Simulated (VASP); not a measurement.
Write the native input for VASP 6.6.1 that does the following.

- Task: relaxation of cell and atoms
- Functional: PBE
- Potentials or basis: VASP PAW PBE potentials, release 64 (B_h, P)
- Cutoff: 1230 eV
- k mesh: 6 × 6 × 4
- Occupations: gaussian, width 0.1 eV
- Spin: no spin polarisation
- Dipole correction: no
- Further INCAR settings: ALGO = Normal; EDIFF = 1e-07; IBRION = 2; EDIFFG = -0.04; NSW = 90; ISIF = 3

The structure of BP lies in POSCAR:

```
BP
1.0
    1.6222816900     -4.5811220200      0.0000000000
    1.6222816900      4.5811220200      0.0000000000
    0.0000000000      0.0000000000      3.9497520300
B P
2 2
Direct
    0.5849999900      0.4150000100      0.2500000000
    0.4150000100      0.5849999900      0.7500000000
    0.8600000100      0.1399999900      0.2500000000
    0.1399999900      0.8600000100      0.7500000000
```

The cell was generated, and may not be a known phase.

One way to write it, as run:

INCAR

```
SYSTEM = BP
ALGO = Normal
EDIFF = 1E-7
EDIFFG = -0.04
ENCUT = 1230
GGA = PE
GGA_COMPAT = .FALSE.
IBRION = 2
ISIF = 3
ISMEAR = 0
LASPH = .TRUE.
LCHARG = .FALSE.
LREAL = .FALSE.
LWAVE = .FALSE.
NELM = 120
NELMIN = 4
NSW = 90
PREC = Accurate
SIGMA = 0.1
```

KPOINTS

```
k-points
0
G
  6 6 4
  0 0 0
```

Potentials or basis: VASP PAW PBE potentials, release 64 (B_h, P).

Command:

```console
$ cat potpaw_PBE.64/B_h/POTCAR potpaw_PBE.64/P/POTCAR > POTCAR
$ mpirun -np 1 vasp_std > vasp.out
```

It gave:

| Item | Value |
| --- | --- |
| Relaxed volume | 13.44 Å³/atom |
| Relaxed cell | a = 6.526 Å, b = 6.526 Å, c = 2.888 Å, α = 90.00°, β = 90.00°, γ = 154.08° |
| Space group after relaxing (to 0.1 Å) | Cmcm (No. 63) |
| Energy gained by relaxing | 1016.4 meV/atom |
| Ionic steps | 75 |
| Pressure after relaxing | -0.1 GPa |
| Largest force after relaxing | 0.023 eV/Å |
| Band gap on the k mesh | zero (bands 8 and 9 overlap by 3.78 eV) |

Caveat: the k points lie up to 0.54 Å⁻¹ apart in the final cell, too coarse for converged energies and pressures of a metal; a cell axis changed by over 15 % at a fixed basis, so the end point is rough.

Run time: 60 min on 1 thread of Intel(R) Xeon(R) Platinum 8488C (Sapphire Rapids) (shared host), peak memory 0.5 GiB.
